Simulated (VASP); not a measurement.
# C (Fd-3m) in VASP: elastic constants with PBE

Aim: the elastic constants of C with PBE.

Program: VASP 6.6.1. These are calculated values, not measurements. Logs are shortened: lines on timing, memory, paths and dates and some standing lists are left out, and cuts for length are marked.

**1. The cell of the first run**

The structure is cubic, space group Fd-3m (No. 227). Conventional cell: a = 3.572 Å, b = 3.572 Å, c = 3.572 Å, α = 90.00°, β = 90.00°, γ = 90.00°. Within 2.1 Å of C (site symmetry -43m) lie 4 C at 1.55 Å.

**2. Elastic constants, PBE**

INCAR reads:

```
  ALGO = Normal
  EDIFF = 1E-8
  ENCUT = 600
  GGA = PE
  GGA_COMPAT = F
  IBRION = 6
  ISIF = 3
  ISMEAR = -1
  LASPH = T
  LCHARG = F
  LREAL = F
  LWAVE = F
  NBANDS = 11
  NELM = 120
  NFREE = 2
  NSW = 1
  POTIM = 0.015
  PREC = Accurate
  SIGMA = 0.05
```

KPOINTS reads:

```
k-points
0
Gamma
  12 12 12
```

POSCAR reads:

```
C
1.0
    0.0000000000      1.7858420663      1.7858420663
    1.7858420663      0.0000000000      1.7858420663
    1.7858420663      1.7858420663      0.0000000000
C
2
Direct
    0.0000000000      0.0000000000      0.0000000000
    0.2500000000      0.2500000000      0.2500000000
```

Potentials or basis: VASP PAW PBE potentials, release 64 (C).

Launch:

```bash
> cat potpaw_PBE.64/C/POTCAR > POTCAR
> mpirun -np 1 vasp_std > vasp.out
```

OUTCAR:

```text
EDIFF = 1E-8
   ENCUT = 600
   GGA = PE
   IBRION = 6
   ISIF = 3
   ISMEAR = -1
   LASPH = T
   LREAL = F
   NELM = 120
   NFREE = 2
   NSW = 1
   POTIM = 0.015
   PREC = Accurate

 ion  position               nearest neighbor table
   1  0.000  0.000  0.000-   2 1.55   2 1.55   2 1.55   2 1.55
   2  0.250  0.250  0.250-   1 1.55   1 1.55   1 1.55   1 1.55

  LATTYP: Found a face centered cubic cell.
 ALAT       =     3.5716841326

  Lattice vectors:

 A1 = (   0.0000000000,   1.7858420663,   1.7858420663)
 A2 = (   1.7858420663,   0.0000000000,   1.7858420663)
 A3 = (   1.7858420663,   1.7858420663,   0.0000000000)

Analysis of symmetry for initial positions (statically):
=====================================================================
 Subroutine PRICEL returns:
 Original cell was already a primitive cell.

 Routine SETGRP: Setting up the symmetry group for a
 face centered cubic supercell.

 Subroutine GETGRP returns: Found 48 space group operations
 (whereof 24 operations were pure point group operations)
 out of a pool of 48 trial point group operations.

The static configuration has the point symmetry T_d .
 The point group associated with its full space group is O_h .

Analysis of symmetry for dynamics (positions and initial velocities):
=====================================================================
 Subroutine PRICEL returns:
 Original cell was already a primitive cell.

 Routine SETGRP: Setting up the symmetry group for a
 face centered cubic supercell.

 Subroutine GETGRP returns: Found 48 space group operations
 (whereof 24 operations were pure point group operations)
 out of a pool of 48 trial point group operations.

The dynamic configuration has the point symmetry T_d .
 The point group associated with its full space group is O_h .

 Subroutine INISYM returns: Found 48 space group operations
 (whereof 24 operations are pure point group operations),
 and found     1 'primitive' translations

----------------------------------------------------------------------------------------

                                     Primitive cell

  volume of cell :      11.3909

  direct lattice vectors                    reciprocal lattice vectors
     0.000000000  1.785842066  1.785842066    -0.279979965  0.279979965  0.279979965
     1.785842066  0.000000000  1.785842066     0.279979965 -0.279979965  0.279979965
     1.785842066  1.785842066  0.000000000     0.279979965  0.279979965 -0.279979965

  length of vectors
     2.525562070  2.525562070  2.525562070     0.484939525  0.484939525  0.484939525

  position of ions in fractional coordinates (direct lattice)
     0.000000000  0.000000000  0.000000000
     0.250000000  0.250000000  0.250000000

  ion indices of the primitive-cell ions
   primitive index   ion index
                 1           1
                 2           2

----------------------------------------------------------------------------------------

 KPOINTS: k-points

Automatic generation of k-mesh.
 Grid dimensions read from file:
 generate k-points for:   12   12   12

 Generating k-lattice:

  Cartesian coordinates                     Fractional coordinates (reciprocal lattice)
    -0.023331664  0.023331664  0.023331664     0.083333333  0.000000000  0.000000000
[... 110 lines left out ...]

  FORCE on cell =-STRESS in cart. coord.  units (eV):
  Direction    XX          YY          ZZ          XY          YZ          ZX
  --------------------------------------------------------------------------------------
  -------------------------------------------------------------------------------------
  Total       -0.0029408     -0.0029408     -0.0029408     -0.0000000      0.0000000     -0.0000000
  in kB       -0.4136291     -0.4136291     -0.4136291     -0.0000000      0.0000000     -0.0000000
  external PRESSURE =      -0.4136291 kB  Pullay stress =       0.0000000 kB
[... 89 lines left out ...]
  FREE ENERGIE OF THE ION-ELECTRON SYSTEM (eV)
  ---------------------------------------------------
  free  energy   TOTEN  =       -18.1820365603 eV

  energy  without entropy=      -18.1820365603  energy(sigma->0) =      -18.18203656

[... ionic steps 4 to 12 ...]

--------------------------------------- Ionic step       13  -------------------------------------------

 number of electron       7.9999999 magnetization

------------------------ aborting loop because EDIFF is reached ----------------------------------------
[... 67 lines left out ...]
--------------------------------------- Ionic step       15  -------------------------------------------

 number of electron       7.9999999 magnetization

 Free energy of the ion-electron system (eV)
  ---------------------------------------------------
  ext. energy  EPLUGINS =         0.00000000
  ---------------------------------------------------
  free energy    TOTEN  =       -18.18633642 eV

  energy without entropy =      -18.18633642  energy(sigma->0) =      -18.18633642

 E-fermi :  10.7494     XC(G=0): -13.2299

 val. band max:        9.8977230821   @ k =   0.0000   0.0000   0.0000
 cond. band min:      13.8079247671   @ k =   0.3333   0.3333   0.0000
 fundamental gap:      3.9102016850
 Fermi energy:        10.7494070833

 k-point     1 :       0.0000    0.0000    0.0000
  band No.  band energies     occupation
      1     -11.7526      2.00000
      2       9.4391      2.00000
      3       9.6716      2.00000
      4       9.8977      2.00000
      5      15.0456      0.00000
      6      15.2431      0.00000
      7      15.4516      0.00000
      8      22.9037      0.00000
      9      28.9087      0.00000
     10      36.1585      0.00000
     11      36.1599      0.00000
[... 309 lines left out ...]
 k-point    24 :      -0.4167    0.1667    0.0000
  band No.  band energies     occupation
      1      -5.6152      2.00000
      2      -2.7615      2.00000
      3       4.1482      2.00000
      4       6.1228      2.00000
      5      17.1830      0.00000
      6      19.7887      0.00000
      7      20.8467      0.00000
      8      24.9449      0.00000
      9      29.2089      0.00000
     10      33.9177      0.00000
     11      34.1030      0.00000

 [... further k-points ...]

------------------------ aborting loop because EDIFF is reached ----------------------------------------

  FORCE on cell =-STRESS in cart. coord.  units (eV):
  Direction    XX          YY          ZZ          XY          YZ          ZX
  --------------------------------------------------------------------------------------
  -------------------------------------------------------------------------------------
  Total       -0.0000212      0.0038346      0.0038346      0.0000000     -0.0434085      0.0000000
  in kB       -0.0029782      0.5393480      0.5393480      0.0000000     -6.1055752      0.0000000
  external PRESSURE =       0.3585726 kB  Pullay stress =       0.0000000 kB
[... 17 lines left out ...]
  FREE ENERGIE OF THE ION-ELECTRON SYSTEM (eV)
  ---------------------------------------------------
  free  energy   TOTEN  =       -18.1863364210 eV

  energy  without entropy=      -18.1863364209  energy(sigma->0) =      -18.18633642

 INTERNAL STRAIN TENSORS FROM STRAINED CELLS
 ============================================

 INTERNAL STRAIN TENSOR FOR ION    1 for displacements in x,y,z  (eV/Angst):
          X           Y           Z          XY          YZ          ZX
  --------------------------------------------------------------------------------
  x    -0.00000    -0.00000    -0.00000     0.00000     2.89761     0.00000
  y    -0.00000     0.00000    -0.00000    -0.00000     0.00000     2.89736
  z    -0.00000     0.00000    -0.00000     2.89755     0.00000    -0.00000

 INTERNAL STRAIN TENSORS FROM DISPLACED ATOMS
 ============================================

 INTERNAL STRAIN TENSOR FOR ION    1 for displacements in x,y,z  (eV/Angst):
          X           Y           Z          XY          YZ          ZX
  --------------------------------------------------------------------------------
  x     0.00000     0.00000     0.00000     0.00000     2.89558     0.00000
  y     0.00000     0.00000     0.00000     0.00000     0.00000     2.89558
  z     0.00000     0.00000     0.00000     2.89558     0.00000     0.00000

 INTERNAL STRAIN TENSOR FOR ION    2 for displacements in x,y,z  (eV/Angst):
          X           Y           Z          XY          YZ          ZX
  --------------------------------------------------------------------------------
  x     0.00000    -0.00000    -0.00000     0.00000    -2.89558     0.00000
  y    -0.00000     0.00000    -0.00000     0.00000     0.00000    -2.89558
  z    -0.00000    -0.00000     0.00000    -2.89558     0.00000     0.00000

 Eigenvectors and eigenvalues of the dynamical matrix
 ----------------------------------------------------

   1 f  =   38.768313 THz   243.588497 2PiTHz 1293.171735 cm-1   160.332789 meV
             X         Y         Z           dx          dy          dz
      0.000000  0.000000  0.000000     0.000000   -0.707107    0.000000
      0.892921  0.892921  0.892921     0.000000    0.707107    0.000000
[... 21 lines left out ...]
   6 f  =    0.000000 THz     0.000000 2PiTHz    0.000000 cm-1     0.000000 meV
             X         Y         Z           dx          dy          dz
      0.000000  0.000000  0.000000     0.000000    0.000000    0.707107
      0.892921  0.892921  0.892921     0.000000    0.000000    0.707107

--------------------------------------------------------------------------------------------------------

 ELASTIC MODULI CONTR FROM IONIC RELAXATION (kBar)
 Direction    XX          YY          ZZ          XY          YZ          ZX
 --------------------------------------------------------------------------------
 XX          -0.0000     -0.0000     -0.0000     -0.0000      0.0000     -0.0000
 YY          -0.0000     -0.0000     -0.0000     -0.0000     -0.0000      0.0000
 ZZ          -0.0000     -0.0000     -0.0000      0.0000     -0.0000     -0.0000
 XY          -0.0000     -0.0000      0.0000    -31.9317      0.0000      0.0000
 YZ           0.0000     -0.0000     -0.0000      0.0000    -31.9317      0.0000
 ZX          -0.0000      0.0000     -0.0000      0.0000      0.0000    -31.9317
 --------------------------------------------------------------------------------

 TOTAL ELASTIC MODULI (kBar)
 Direction    XX          YY          ZZ          XY          YZ          ZX
 --------------------------------------------------------------------------------
 XX       10493.1034   1241.7083   1241.7083     -0.0000      0.0000      0.0000
 YY        1241.7083  10493.1034   1241.7083      0.0000      0.0000     -0.0000
 ZZ        1241.7083   1241.7083  10493.1034      0.0000     -0.0000     -0.0000
 XY          -0.0000      0.0000      0.0000   5593.6893      0.0000      0.0000
 YZ           0.0000      0.0000     -0.0000      0.0000   5593.6893      0.0000
 ZX           0.0000     -0.0000     -0.0000      0.0000      0.0000   5593.6893
 --------------------------------------------------------------------------------
```

Wall time 5.1 min (1 thread of Intel Xeon 8481C, shared host); peak memory 0.22 GiB.

Results:

* Elastic constants C11, C12, C44: 1049, 124, 559 GPa
* Voigt bulk modulus: 433 GPa
* Highest phonon frequency at Γ: 1293 cm⁻¹

Phonon frequencies in cm⁻¹ (negative: imaginary):
| q point | frequencies |
| --- | --- |
| (0.000, 0.000, 0.000) | 0 0 0 1293 1293 1293 |

Elastic tensor in Voigt notation (GPa, in the Cartesian axes of the cell as first typed):
```
1049  124  124    0    0    0
 124 1049  124    0    0    0
 124  124 1049    0    0    0
   0    0    0  559    0    0
   0    0    0    0  559    0
   0    0    0    0    0  559
```

Clamped-ion elastic tensor (GPa):
```
1049  124  124    0    0    0
 124 1049  124    0    0    0
 124  124 1049    0    0    0
   0    0    0  563    0    0
   0    0    0    0  563    0
   0    0    0    0    0  563
```
